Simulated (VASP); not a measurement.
# WSeS (v_ha.b) in VASP: single point with PBEsol+D3(BJ)

Aim: the single point of WSeS (v_ha.b) with PBEsol+D3(BJ).

Everything below comes from runs of VASP 6.6.1. Logs are shortened: lines on timing, memory, paths and dates and some standing lists are left out, and cuts for length are marked.

## (1) The cell of the first run

The cell holds a slab with vacuum, 3 atoms: a = 3.274 Å, b = 3.274 Å, c = 24.520 Å, α = 90.00°, β = 90.00°, γ = 120.00°.

## (2) Single point, PBEsol+D3(BJ)

INCAR

```
SYSTEM = WSeS
PREC = Accurate
ENCUT = 400
EDIFF = 1E-6
ISMEAR = 0
SIGMA = 0.04
LREAL = .FALSE.
LASPH = .TRUE.
NELM = 120
ALGO = Normal
ISIF = 2
LWAVE = .FALSE.
LCHARG = .TRUE.
LDIPOL = .TRUE.
IDIPOL = 3
DIPOL = 0.5 0.5 0.618
GGA = PS
IVDW = 12
LELF = .TRUE.
LVHAR = .TRUE.
LVACPOTAV = .TRUE.
NBANDS = 20
GGA_COMPAT = .FALSE.
NELMDL = -8
```

KPOINTS

```
regular mesh
0
G
  12 12 1
  0 0 0
```

POSCAR

```
WSeS
1.0
    3.2742289623      0.0000000000      0.0000000000
   -1.6371144812      2.8355654592      0.0000000000
    0.0000000000      0.0000000000     24.5200000000
S W Se
1 1 1
Direct
    0.3333333333      0.6666666667      0.5548261326
    0.6666666667      0.3333333333      0.6160394873
    0.3333333333      0.6666666667      0.6844585967
```

Potentials or basis: VASP PAW PBE potentials, release 64 (S, W_sv, Se).

Launch:

```sh
cat potpaw_PBE.64/S/POTCAR potpaw_PBE.64/W_sv/POTCAR potpaw_PBE.64/Se/POTCAR > POTCAR
mpirun -np 1 vasp_std > vasp.out
```

OUTCAR:

```text
SYSTEM = WSeS
   PREC = Accurate
   ENCUT = 400
   EDIFF = 1E-6
   ISMEAR = 0
   LREAL = .FALSE.
   LASPH = .TRUE.
   NELM = 120
   ISIF = 2
   GGA = PS
   IVDW = 12
   NELMDL = -8
 IVDW          = 12

 ion  position               nearest neighbor table
   1  0.333  0.667  0.555-   2 2.41   2 2.41   2 2.41
   2  0.667  0.333  0.616-   1 2.41   1 2.41   1 2.41   3 2.53   3 2.53   3 2.53
   3  0.333  0.667  0.684-   2 2.53   2 2.53   2 2.53

  LATTYP: Found a hexagonal cell.
 ALAT       =     3.2742289623
 C/A-ratio  =     7.4887859958

  Lattice vectors:

 A1 = (   3.2742289623,   0.0000000000,   0.0000000000)
 A2 = (  -1.6371144812,   2.8355654592,   0.0000000000)
 A3 = (   0.0000000000,   0.0000000000,  24.5200000000)

Analysis of symmetry for initial positions (statically):
=====================================================================
 Subroutine PRICEL returns:
 Original cell was already a primitive cell.

 Routine SETGRP: Setting up the symmetry group for a
 hexagonal supercell.

 Subroutine GETGRP returns: Found  6 space group operations
 (whereof  6 operations were pure point group operations)
 out of a pool of 24 trial point group operations.

The static configuration has the point symmetry C_3v.

Analysis of symmetry for dynamics (positions and initial velocities):
=====================================================================
 Subroutine PRICEL returns:
 Original cell was already a primitive cell.

 Routine SETGRP: Setting up the symmetry group for a
 hexagonal supercell.

 Subroutine GETGRP returns: Found  6 space group operations
 (whereof  6 operations were pure point group operations)
 out of a pool of 24 trial point group operations.

The dynamic configuration has the point symmetry C_3v.

 Subroutine INISYM returns: Found  6 space group operations
 (whereof  6 operations are pure point group operations),
 and found     1 'primitive' translations

----------------------------------------------------------------------------------------

                                     Primitive cell

  volume of cell :     227.6508

  direct lattice vectors                    reciprocal lattice vectors
     3.274228962  0.000000000  0.000000000     0.305415416  0.176331673  0.000000000
    -1.637114481  2.835565459  0.000000000     0.000000000  0.352663345  0.000000000
     0.000000000  0.000000000 24.520000000     0.000000000  0.000000000  0.040783034

  length of vectors
     3.274228962  3.274228962 24.520000000     0.352663345  0.352663345  0.040783034

  position of ions in fractional coordinates (direct lattice)
     0.333333333  0.666666667  0.554826133
     0.666666667  0.333333333  0.616039487
     0.333333333  0.666666667  0.684458597

  ion indices of the primitive-cell ions
   primitive index   ion index
                 1           1
                 2           2
                 3           3

----------------------------------------------------------------------------------------

 KPOINTS: regular mesh

Automatic generation of k-mesh.
 Grid dimensions read from file:
 generate k-points for:   12   12    1

 Generating k-lattice:

  Cartesian coordinates                     Fractional coordinates (reciprocal lattice)
     0.025451285  0.014694306  0.000000000     0.083333333 -0.000000000  0.000000000
     0.000000000  0.029388612  0.000000000     0.000000000  0.083333333  0.000000000
     0.000000000  0.000000000  0.040783034     0.000000000  0.000000000  1.000000000

  Length of vectors
     0.029388612  0.029388612  0.040783034

  Shift w.r.t. Gamma in fractional coordinates (k-lattice)
     0.000000000  0.000000000  0.000000000

 Subroutine IBZKPT returns following result:
 ===========================================

 Found     19 irreducible k-points:

 Following reciprocal coordinates:
            Coordinates               Weight
  0.000000  0.000000  0.000000      1.000000
  0.083333  0.000000  0.000000      6.000000
  0.166667  0.000000  0.000000      6.000000
  0.250000  0.000000  0.000000      6.000000
  0.333333  0.000000  0.000000      6.000000
  0.416667 -0.000000  0.000000      6.000000
[... 11 lines left out ...]
  0.333333  0.250000  0.000000     12.000000
  0.333333  0.333333  0.000000      2.000000
   k-points           NKPTS =     19   k-points in BZ     NKDIM =     19   number of bands    NBANDS=     20
   number of dos      NEDOS =    301   number of ions     NIONS =      3
   total plane-waves  NPLWV =  92160
   dimension x,y,z NGX =    24 NGY =   24 NGZ =  160
   dimension x,y,z NGXF=    48 NGYF=   48 NGZF=  320
   ions per type =               1   1   1
   NGX,Y,Z   is equivalent  to a cutoff of  12.19, 12.19, 10.85 a.u.
   NGXF,Y,Z  is equivalent  to a cutoff of  24.37, 24.37, 21.70 a.u.
 SYSTEM =  WSeS
   PREC   = accura    normal or accurate (medium, high low for compatibility)
   ISTART =      0    job   : 0-new  1-cont  2-samecut
   ICHARG =      2    charge: 1-file 2-atom 10-const
   ISPIN  =      1    spin polarized calculation?
   LNONCOLLINEAR =      F non collinear calculations
   LSORBIT =      F    spin-orbit coupling
   LASPH  =      T    aspherical Exc in radial PAW
   ENCUT  =  400.0 eV  29.40 Ry    5.42 a.u.   5.34  5.34 39.99*2*pi/ulx,y,z
   NELM   =    120;   NELMIN=  2; NELMDL= -8     # of ELM steps
   EDIFF  = 0.1E-05   stopping-criterion for ELM
   LREAL  =      F    real-space projection
   EDIFFG = 0.1E-04   stopping-criterion for IOM
   NSW    =      0    number of steps for IOM
   IBRION =     -1    ionic relax: 0-MD 1-quasi-New 2-CG
   NFREE  =      0    steps in history (QN), initial steepest desc. (CG)
   ISIF   =      2    stress and relaxation
   ISYM   =      2    0-nonsym 1-usesym 2-fastsym
   POTIM  = 0.5000    time-step for ionic-motion
   TEBEG  =    0.0;   TEEND  =   0.0 temperature during run
   PSTRESS=    0.0 pullay stress
   NELECT =      26.0000    total number of electrons
   NUPDOWN=      -1.0000    fix difference up-down
   EMIN   =  10.00;   EMAX   =-10.00  energy-range for DOS
   EFERMI =   0.00;   METHOD = LEGACY
   ISMEAR =     0;   SIGMA  =   0.04  broadening in eV -4-tet -1-fermi 0-gaus
   EFERMI_NEDOS =   21; number of points for ismear=-14 and -15
   IALGO  =     38    algorithm
   IMIX   =      4    mixing-type and parameters
     AMIX     =   0.40;   BMIX     =  1.00
     AMIX_MAG =   1.60;   BMIX_MAG =  1.00
  volume/ion in A,a.u.               =      75.88       512.09
  Fermi-wavevector in a.u.,A,eV,Ry     =   0.794285  1.500981  8.583756  0.630888
  Thomas-Fermi vector in A             =   1.900387
   LORBIT       =      0    0 simple, 1 ext, 2 COOP (PROOUT), +10 PAW based schemes
   GGA     = PS    functional components
   LHFCALC =     F    Hartree Fock is set to
   AEXX    =    0.0000 exact exchange contribution
   IVDW    =    12    specifies the selected vdW correction
   LEPSILON=     F    determine dielectric tensor
   LRPA    =     F    only Hartree local field effects (RPA)
 non-spin polarized calculation
 Gauss-broadening in eV      SIGMA  =   0.04
  energy-cutoff  :      400.00
  volume of cell :      227.65
 maximum number of plane-waves:      4219
 NGX is ok and might be reduce to    24
   NGX = 11   NGY = 11   NGZ = 79

 dipolmoment           0.000000      0.000000      0.000016 electrons x Angstroem

 number of electron      25.9999996 magnetization

 dipolmoment           0.000000      0.000000     -0.033897 electrons x Angstroem

 Free energy of the ion-electron system (eV)
  ---------------------------------------------------
  ext. energy  EPLUGINS =         0.00000000
  ---------------------------------------------------
  free energy    TOTEN  =       -24.17455423 eV

  energy without entropy =      -24.17455423  energy(sigma->0) =      -24.17455423

 E-fermi :  -2.2969     XC(G=0):  -3.1834

 val. band max:       -2.4652802541   @ k =   0.0000   0.0000   0.0000
 cond. band min:      -1.0663074007   @ k =   0.3333   0.3333   0.0000
 fundamental gap:      1.3989728534
 Fermi energy:        -2.2969335417

 k-point     1 :       0.0000    0.0000    0.0000
  band No.  band energies     occupation
      1     -76.5530      2.00000
      2     -40.7797      2.00000
      3     -40.6761      2.00000
      4     -40.6761      2.00000
      5     -17.3346      2.00000
      6     -15.7287      2.00000
[... 12 lines left out ...]
     19       2.5836      0.00000
     20       2.9611      0.00000

 k-point     2 :       0.0833    0.0000    0.0000
  band No.  band energies     occupation
      1     -76.5523      2.00000
      2     -40.7766      2.00000
      3     -40.6932      2.00000
      4     -40.6801      2.00000
      5     -17.2287      2.00000
      6     -15.6846      2.00000
[... 12 lines left out ...]
     19       2.8728      0.00000
     20       3.0952      0.00000

 k-point     3 :       0.1667    0.0000    0.0000
  band No.  band energies     occupation
      1     -76.5502      2.00000
      2     -40.7680      2.00000
      3     -40.7396      2.00000
      4     -40.6910      2.00000
      5     -16.9265      2.00000
      6     -15.5599      2.00000
[... 12 lines left out ...]
     19       3.4252      0.00000
     20       3.4957      0.00000

 k-point     4 :       0.2500    0.0000    0.0000
  band No.  band energies     occupation
      1     -76.5474      2.00000
      2     -40.8024      2.00000
      3     -40.7562      2.00000
      4     -40.7058      2.00000
      5     -16.4752      2.00000
      6     -15.3774      2.00000
[... 12 lines left out ...]
     19       3.9735      0.00000
     20       4.1275      0.00000

 k-point     5 :       0.3333    0.0000    0.0000
  band No.  band energies     occupation
      1     -76.5446      2.00000
      2     -40.8645      2.00000
      3     -40.7444      2.00000
      4     -40.7206      2.00000
      5     -15.9619      2.00000
      6     -15.1775      2.00000
[... 12 lines left out ...]
     19       4.2272      0.00000
     20       4.6562      0.00000

 k-point     6 :       0.4167   -0.0000    0.0000
  band No.  band energies     occupation
      1     -76.5426      2.00000
      2     -40.9094      2.00000
      3     -40.7357      2.00000
      4     -40.7314      2.00000
      5     -15.5277      2.00000
      6     -15.0171      2.00000
[... 12 lines left out ...]
     19       4.6321      0.00000
     20       4.8887      0.00000

 k-point     7 :       0.5000    0.0000    0.0000
  band No.  band energies     occupation
      1     -76.5418      2.00000
      2     -40.9258      2.00000
      3     -40.7353      2.00000
      4     -40.7325      2.00000
      5     -15.3515      2.00000
      6     -14.9544      2.00000
[... 12 lines left out ...]
     19       4.8538      0.00000
     20       5.0631      0.00000
[... 162 lines left out ...]
 k-point    15 :       0.3333    0.1667    0.0000
  band No.  band energies     occupation
      1     -76.5418      2.00000
      2     -40.8947      2.00000
      3     -40.7673      2.00000
      4     -40.7325      2.00000
      5     -15.3762      2.00000
      6     -14.9426      2.00000
[... 12 lines left out ...]
     19       5.2427      0.00000
     20       5.7742      0.00000

 k-point    16 :       0.4167    0.1667    0.0000
  band No.  band energies     occupation
      1     -76.5412      2.00000
      2     -40.9056      2.00000
      3     -40.7741      2.00000
      4     -40.7298      2.00000
      5     -15.2217      2.00000
      6     -14.8838      2.00000
[... 12 lines left out ...]
     19       5.7025      0.00000
     20       6.1587      0.00000

 k-point    17 :       0.2500    0.2500    0.0000
  band No.  band energies     occupation
      1     -76.5419      2.00000
      2     -40.8800      2.00000
      3     -40.7823      2.00000
      4     -40.7325      2.00000
      5     -15.3843      2.00000
      6     -14.9386      2.00000
[... 12 lines left out ...]
     19       5.1943      0.00000
     20       5.5493      0.00000

 k-point    18 :       0.3333    0.2500    0.0000
  band No.  band energies     occupation
      1     -76.5408      2.00000
      2     -40.8832      2.00000
      3     -40.8073      2.00000
      4     -40.7282      2.00000
      5     -15.1464      2.00000
      6     -14.8411      2.00000
[... 12 lines left out ...]
     19       4.8349      0.00000
     20       6.2608      0.00000

 k-point    19 :       0.3333    0.3333    0.0000
  band No.  band energies     occupation
      1     -76.5404      2.00000
      2     -40.8645      2.00000
      3     -40.8365      2.00000
      4     -40.7266      2.00000
      5     -15.0606      2.00000
      6     -14.8012      2.00000
[... 12 lines left out ...]
     19       4.1177      0.00000
     20       6.5772      0.00000

------------------------ aborting loop because EDIFF is reached ----------------------------------------

 Edisp (eV)   -0.77471

 E8    (eV) :    -0.5318

  FORCE on cell =-STRESS in cart. coord.  units (eV):
  Direction    XX          YY          ZZ          XY          YZ          ZX
  --------------------------------------------------------------------------------------
  -------------------------------------------------------------------------------------
  Total      -2.46820    -2.46820     0.28144     0.00000    -0.00000    -0.00000
  in kB     -17.37089   -17.37089     1.98074     0.00000    -0.00000    -0.00000
  external pressure =      -10.92 kB  Pullay stress =        0.00 kB

 VOLUME and BASIS-vectors are now :
 -----------------------------------------------------------------------------
  energy-cutoff  :      400.00
  volume of cell :      227.65
      direct lattice vectors                 reciprocal lattice vectors
     3.274228962  0.000000000  0.000000000     0.305415416  0.176331673  0.000000000
    -1.637114481  2.835565459  0.000000000     0.000000000  0.352663345  0.000000000
     0.000000000  0.000000000 24.520000000     0.000000000  0.000000000  0.040783034

 POSITION                                       TOTAL-FORCE (eV/Angst)
 -----------------------------------------------------------------------------------
     -0.00000      1.89038     13.60434        -0.000000      0.000000     -0.117808
      1.63711      0.94519     15.10529        -0.000000      0.000000      0.038792
     -0.00000      1.89038     16.78292         0.000000     -0.000000      0.079016
 -----------------------------------------------------------------------------------
    total drift:                               -0.000000      0.000000     -0.000093

  FREE ENERGIE OF THE ION-ELECTRON SYSTEM (eV)
  ---------------------------------------------------
  free  energy   TOTEN  =       -24.9492640611 eV

  energy  without entropy=      -24.9492640611  energy(sigma->0) =      -24.94926406

 vacuum level on the upper side and lower side of the slab         2.611         3.272
```

Wall time 2 min (1 thread of Intel Xeon Platinum 8375C at 2.90GHz (Ice Lake), shared host); peak memory 0.31 GiB.

Results:

```
Free energy                : -24.9493 eV
Largest force              : 0.118 eV/Å
Band gap on the k mesh     : 1.40 eV, indirect (least direct gap 1.55 eV)
Dispersion energy per atom : -0.258 eV
```

Forces on the atoms (eV/Å):
```
S    0.000  0.000 -0.118
W    0.000  0.000  0.039
Se   0.000  0.000  0.079
```

Levels at points of the mesh, in eV from the valence-band top:
```
           k point  band 9  band 10  band 11  band 12  band 13  band 14  band 15  band 16  band 17  band 18
(0.00, 0.00, 0.00)   -2.99    -2.15    -1.54    -1.54     0.00     2.78     2.78     3.08     3.08     4.39
(0.50, 0.00, 0.00)   -4.36    -3.43    -2.08    -1.26    -0.99     2.38     2.79     3.72     4.54     4.67
```

Caveat: the PAW data sets were made with another functional, which shifts forces and pressure a little; spin-orbit coupling is left out, which moves the levels of the heavy elements.
